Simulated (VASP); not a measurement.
# GaN (P2_1) in VASP: a series of runs

The runs below take GaN through single point, with r2SCAN.

Everything below comes from runs of VASP 6.6.1. Logs are shortened: lines on timing, memory, paths and dates and some standing lists are left out, and cuts for length are marked.

### 1 The cell of the first run

Symmetry: P2_1, No. 4, monoclinic system. Conventional cell: a = 3.046 Å, b = 5.184 Å, c = 3.187 Å, α = 90.00°, β = 115.64°, γ = 90.00°. Ga (site symmetry 1) has 4 N at 1.87 to 2.02 Å within 2.5 Å. N (site symmetry 1) has 4 Ga at 1.87 to 2.02 Å within 2.5 Å.

### 2 Single point, r2SCAN (strain -0.1000 x Voigt [0, 0, 0, 0, 0, 1])

POSCAR reads:

```
GaN
1.0
    3.1830984331     -0.1591549216      0.0000000000
   -1.7293814219      2.8362215666      0.0000000000
    0.0000000000      0.0000000000      5.1835962460
Ga N
2 2
Direct
    0.3333333333      0.6666666667      0.9991101048
    0.6666666667      0.3333333333      0.4991101048
    0.3333333333      0.6666666667      0.3758898952
    0.6666666667      0.3333333333      0.8758898952
```

INCAR.step1 reads:

```
SYSTEM = GaN
PREC = Accurate
ENCUT = 520
ISMEAR = 0
SIGMA = 0.05
LREAL = .False.
LASPH = .True.
NELM = 80
NBANDS = 26
GGA = PE
ALGO = Normal
EDIFF = 1E-4
LWAVE = .True.
LCHARG = .False.
```

INCAR.step2 reads:

```
SYSTEM = GaN
PREC = Accurate
ENCUT = 520
EDIFF = 1E-6
ISMEAR = 0
SIGMA = 0.05
LREAL = .False.
LASPH = .True.
NELM = 80
ALGO = Normal
ISIF = 2
LWAVE = .False.
LCHARG = .True.
METAGGA = R2SCAN
LMIXTAU = .True.
LELF = .True.
LVHAR = .True.
NBANDS = 26
ISTART = 1
```

KPOINTS reads:

```
regular mesh
0
Gamma
  12 12 6
  0 0 0
```

Potentials or basis: VASP PAW PBE potentials, release 64 (Ga_d, N).

Launch:

```sh
> cat potpaw_PBE.64/Ga_d/POTCAR potpaw_PBE.64/N/POTCAR > POTCAR
> cp INCAR.step1 INCAR
> mpirun -np 1 vasp_std > vasp.out
> cp INCAR.step2 INCAR
> mpirun -np 1 vasp_std > vasp.out
```

OUTCAR:

```text
SYSTEM = GaN
   PREC = Accurate
   ENCUT = 520
   EDIFF = 1E-6
   ISMEAR = 0
   LREAL = .False.
   LASPH = .True.
   NELM = 80
   ISIF = 2
   METAGGA = R2SCAN
   ISTART = 1

 ion  position               nearest neighbor table
   1  0.333  0.667  0.999-   4 1.87   4 1.95   3 1.95   4 2.02
   2  0.667  0.333  0.499-   3 1.87   3 1.95   4 1.95   3 2.02
   3  0.333  0.667  0.376-   2 1.87   2 1.95   1 1.95   2 2.02
   4  0.667  0.333  0.876-   1 1.87   1 1.95   2 1.95   1 2.02

  LATTYP: Found a simple monoclinic cell.
 ALAT       =     3.0463057907
 B/A-ratio  =     1.7016007591
 C/A-ratio  =     1.0462097509
 COS(beta)  =    -0.4327263994

  Lattice vectors:

 A1 = (   1.4537170112,   2.6770666450,   0.0000000000)
 A2 = (   0.0000000000,   0.0000000000,  -5.1835962460)
 A3 = (  -3.1830984331,   0.1591549216,   0.0000000000)

Analysis of symmetry for initial positions (statically):
=====================================================================
 Subroutine PRICEL returns:
 Original cell was already a primitive cell.

 Routine SETGRP: Setting up the symmetry group for a
 simple monoclinic supercell.

 Subroutine GETGRP returns: Found  2 space group operations
 (whereof  1 operations were pure point group operations)
 out of a pool of  4 trial point group operations.

The static configuration has the point symmetry C_1 .
 The point group associated with its full space group is C_2 .

Analysis of symmetry for dynamics (positions and initial velocities):
=====================================================================
 Subroutine PRICEL returns:
 Original cell was already a primitive cell.

 Routine SETGRP: Setting up the symmetry group for a
 simple monoclinic supercell.

 Subroutine GETGRP returns: Found  2 space group operations
 (whereof  1 operations were pure point group operations)
 out of a pool of  4 trial point group operations.

The dynamic configuration has the point symmetry C_1 .
 The point group associated with its full space group is C_2 .

 Subroutine INISYM returns: Found  2 space group operations
 (whereof  1 operations are pure point group operations),
 and found     1 'primitive' translations

----------------------------------------------------------------------------------------

                                     Primitive cell

  volume of cell :      45.3706

  direct lattice vectors                    reciprocal lattice vectors
     3.183098433 -0.159154922  0.000000000     0.324038402  0.197581881  0.000000000
    -1.729381422  2.836221567  0.000000000     0.018183455  0.363669094  0.000000000
     0.000000000  0.000000000  5.183596246     0.000000000  0.000000000  0.192916260

  length of vectors
     3.187074822  3.321883935  5.183596246     0.379525342  0.364123397  0.192916260

  position of ions in fractional coordinates (direct lattice)
     0.333333333  0.666666667  0.999110105
     0.666666667  0.333333333  0.499110105
     0.333333333  0.666666667  0.375889895
     0.666666667  0.333333333  0.875889895

  ion indices of the primitive-cell ions
   primitive index   ion index
                 1           1
                 2           2
                 3           3
                 4           4

----------------------------------------------------------------------------------------

 KPOINTS: regular mesh

Automatic generation of k-mesh.
 Grid dimensions read from file:
 generate k-points for:   12   12    6

 Generating k-lattice:

  Cartesian coordinates                     Fractional coordinates (reciprocal lattice)
     0.027003200  0.016465157  0.000000000     0.083333333  0.000000000  0.000000000
     0.001515288  0.030305758  0.000000000    -0.000000000  0.083333333  0.000000000
     0.000000000  0.000000000  0.032152710     0.000000000  0.000000000  0.166666667

  Length of vectors
     0.031627112  0.030343616  0.032152710

  Shift w.r.t. Gamma in fractional coordinates (k-lattice)
     0.000000000  0.000000000  0.000000000

 Subroutine IBZKPT returns following result:
 ===========================================

 Found    296 irreducible k-points:

 Following reciprocal coordinates:
            Coordinates               Weight
  0.000000  0.000000  0.000000      1.000000
  0.083333 -0.000000  0.000000      2.000000
  0.166667  0.000000  0.000000      2.000000
  0.250000  0.000000  0.000000      2.000000
  0.333333  0.000000  0.000000      2.000000
  0.416667 -0.000000  0.000000      2.000000
[... 16 lines left out ...]
  0.250000  0.166667  0.000000      2.000000
  0.333333  0.166667  0.000000      2.000000
 [... further k-points ...]
   k-points           NKPTS =    296   k-points in BZ     NKDIM =    296   number of bands    NBANDS=     26
   number of dos      NEDOS =    301   number of ions     NIONS =      4
   total plane-waves  NPLWV =  26880
   dimension x,y,z NGX =    24 NGY =   28 NGZ =   40
   dimension x,y,z NGXF=    48 NGYF=   56 NGZF=   80
   ions per type =               2   2
   NGX,Y,Z   is equivalent  to a cutoff of  12.52, 14.01, 12.83 a.u.
   NGXF,Y,Z  is equivalent  to a cutoff of  25.04, 28.03, 25.66 a.u.
 SYSTEM =  GaN
   PREC   = accura    normal or accurate (medium, high low for compatibility)
   ISTART =      1    job   : 0-new  1-cont  2-samecut
   ICHARG =      0    charge: 1-file 2-atom 10-const
   ISPIN  =      1    spin polarized calculation?
   LNONCOLLINEAR =      F non collinear calculations
   LSORBIT =      F    spin-orbit coupling
   LASPH  =      T    aspherical Exc in radial PAW
   ENCUT  =  520.0 eV  38.22 Ry    6.18 a.u.   5.93  6.18  9.64*2*pi/ulx,y,z
   NELM   =     80;   NELMIN=  2; NELMDL=  0     # of ELM steps
   EDIFF  = 0.1E-05   stopping-criterion for ELM
   LREAL  =      F    real-space projection
[... 7 lines left out ...]
   TEBEG  =    0.0;   TEEND  =   0.0 temperature during run
   PSTRESS=    0.0 pullay stress
   NELECT =      36.0000    total number of electrons
   NUPDOWN=      -1.0000    fix difference up-down
   EMIN   =  10.00;   EMAX   =-10.00  energy-range for DOS
   EFERMI =   0.00;   METHOD = LEGACY
   ISMEAR =     0;   SIGMA  =   0.05  broadening in eV -4-tet -1-fermi 0-gaus
   EFERMI_NEDOS =   21; number of points for ismear=-14 and -15
   IALGO  =     38    algorithm
   IMIX   =      4    mixing-type and parameters
     AMIX     =   0.40;   BMIX     =  1.00
     AMIX_MAG =   1.60;   BMIX_MAG =  1.00
  volume/ion in A,a.u.               =      11.34        76.54
  Fermi-wavevector in a.u.,A,eV,Ry     =   1.515598  2.864065 31.253094  2.297038
  Thomas-Fermi vector in A             =   2.625100
   LORBIT       =      0    0 simple, 1 ext, 2 COOP (PROOUT), +10 PAW based schemes
   METAGGA = R2SCAN    functional components
   LHFCALC =     F    Hartree Fock is set to
   AEXX    =    0.0000 exact exchange contribution
   IVDW    =     0    specifies the selected vdW correction
   LEPSILON=     F    determine dielectric tensor
   LRPA    =     F    only Hartree local field effects (RPA)
 non-spin polarized calculation
 Gauss-broadening in eV      SIGMA  =   0.05
  energy-cutoff  :      520.00
  volume of cell :       45.37
 maximum number of plane-waves:      1246
   NGX = 11   NGY = 13   NGZ = 19

 number of electron      35.9999988 magnetization

 Free energy of the ion-electron system (eV)
  ---------------------------------------------------
  ext. energy  EPLUGINS =         0.00000000
  ---------------------------------------------------
  free energy    TOTEN  =       -43.58938362 eV

  energy without entropy =      -43.58938362  energy(sigma->0) =      -43.58938362

 E-fermi :   5.6423     XC(G=0): -12.6783

 val. band max:        5.3532233905   @ k =   0.0000   0.0000   0.0000
 cond. band min:       7.3883077240   @ k =   0.0000   0.0000   0.0000
 fundamental gap:      2.0350843335
 Fermi energy:         5.6423138479

 k-point     1 :       0.0000    0.0000    0.0000
  band No.  band energies     occupation
      1     -11.7293      2.00000
      2     -10.7268      2.00000
      3      -8.7422      2.00000
      4      -8.7220      2.00000
      5      -8.6866      2.00000
      6      -8.6507      2.00000
[... 18 lines left out ...]
     25      17.1652      0.00000
     26      18.6880      0.00000

 k-point     2 :       0.0833   -0.0000    0.0000
  band No.  band energies     occupation
      1     -11.6517      2.00000
      2     -10.7032      2.00000
      3      -8.7299      2.00000
      4      -8.7066      2.00000
      5      -8.6673      2.00000
      6      -8.6336      2.00000
[... 18 lines left out ...]
     25      17.3330      0.00000
     26      18.2005      0.00000

 k-point     3 :       0.1667    0.0000    0.0000
  band No.  band energies     occupation
      1     -11.4395      2.00000
      2     -10.6448      2.00000
      3      -8.6893      2.00000
      4      -8.6697      2.00000
      5      -8.6086      2.00000
      6      -8.5872      2.00000
[... 18 lines left out ...]
     25      17.5329      0.00000
     26      17.9781      0.00000

 k-point     4 :       0.2500    0.0000    0.0000
  band No.  band energies     occupation
      1     -11.1567      2.00000
      2     -10.5804      2.00000
      3      -8.6356      2.00000
      4      -8.6324      2.00000
      5      -8.5871      2.00000
      6      -8.5205      2.00000
[... 18 lines left out ...]
     25      17.6019      0.00000
     26      18.2433      0.00000
[... 496 lines left out ...]
      1     -11.0271      2.00000
      2     -10.5555      2.00000
      3      -8.6402      2.00000
      4      -8.6178      2.00000
      5      -8.5506      2.00000
      6      -8.5174      2.00000
[... 18 lines left out ...]
     25      16.9652      0.00000
     26      19.2476      0.00000

 k-point    23 :       0.2500    0.1667    0.0000
  band No.  band energies     occupation
      1     -10.8128      2.00000
      2     -10.5245      2.00000
      3      -8.6487      2.00000
      4      -8.5737      2.00000
      5      -8.5408      2.00000
      6      -8.4831      2.00000
[... 18 lines left out ...]
     25      16.5900      0.00000
     26      19.7677      0.00000

 k-point    24 :       0.3333    0.1667    0.0000
  band No.  band energies     occupation
      1     -10.6761      2.00000
      2     -10.5172      2.00000
      3      -8.6614      2.00000
      4      -8.5698      2.00000
      5      -8.5032      2.00000
      6      -8.4765      2.00000
[... 18 lines left out ...]
     25      17.2797      0.00000
     26      19.5365      0.00000

 [... further k-points ...]

------------------------ aborting loop because EDIFF is reached ----------------------------------------

  FORCE on cell =-STRESS in cart. coord.  units (eV):
  Direction    XX          YY          ZZ          XY          YZ          ZX
  --------------------------------------------------------------------------------------
  -------------------------------------------------------------------------------------
  Total        1.0179630      0.9849892      0.3876041      4.5931135      0.0000000      0.0000000
  in kB       35.9474197     34.7830132     13.6875007    162.1970392      0.0000000      0.0000000
  external PRESSURE =      28.1393112 kB  Pullay stress =       0.0000000 kB

 VOLUME and BASIS-vectors are now :
 -----------------------------------------------------------------------------
  energy-cutoff  :      520.00
  volume of cell :       45.37
      direct lattice vectors                 reciprocal lattice vectors
     3.183098433 -0.159154922  0.000000000     0.324038402  0.197581881  0.000000000
    -1.729381422  2.836221567  0.000000000     0.018183455  0.363669094  0.000000000
     0.000000000  0.000000000  5.183596246     0.000000000  0.000000000  0.192916260

 POSITION                                       TOTAL-FORCE (eV/Angst)
 -----------------------------------------------------------------------------------
     -0.09189      1.83776      5.17898         0.873334      0.145156      0.150438
      1.54561      0.83930      2.58719        -0.873334     -0.145156      0.150438
     -0.09189      1.83776      1.94846         1.020394      0.160534     -0.150438
      1.54561      0.83930      4.54026        -1.020394     -0.160534     -0.150438
 -----------------------------------------------------------------------------------
    total drift:                                0.000001      0.000004      0.046721

  FREE ENERGIE OF THE ION-ELECTRON SYSTEM (eV)
  ---------------------------------------------------
  free  energy   TOTEN  =       -43.5893836188 eV

  energy  without entropy=      -43.5893836188  energy(sigma->0) =      -43.58938362
```

Run time: 22 min. Hardware: 1 thread of Intel Xeon 8259CL, shared host; peak memory 0.4 GiB.

What came out:

- Free energy: -43.5894 eV
- Pressure: 2.8 GPa
- Largest force: 1.044 eV/Å
- Band gap on the k mesh: 2.04 eV

Forces in eV/Å, atoms in the order of the input:
```
Ga   0.873  0.145  0.150
Ga  -0.873 -0.145  0.150
N    1.020  0.161 -0.150
N   -1.020 -0.161 -0.150
```

Caveat: the cell differs from its parent crystal (strain -0.1000 x Voigt [0, 0, 0, 0, 0, 1]); the PAW data sets were made with another functional, which shifts forces and pressure a little.

(Continued in part 2 of 2.)
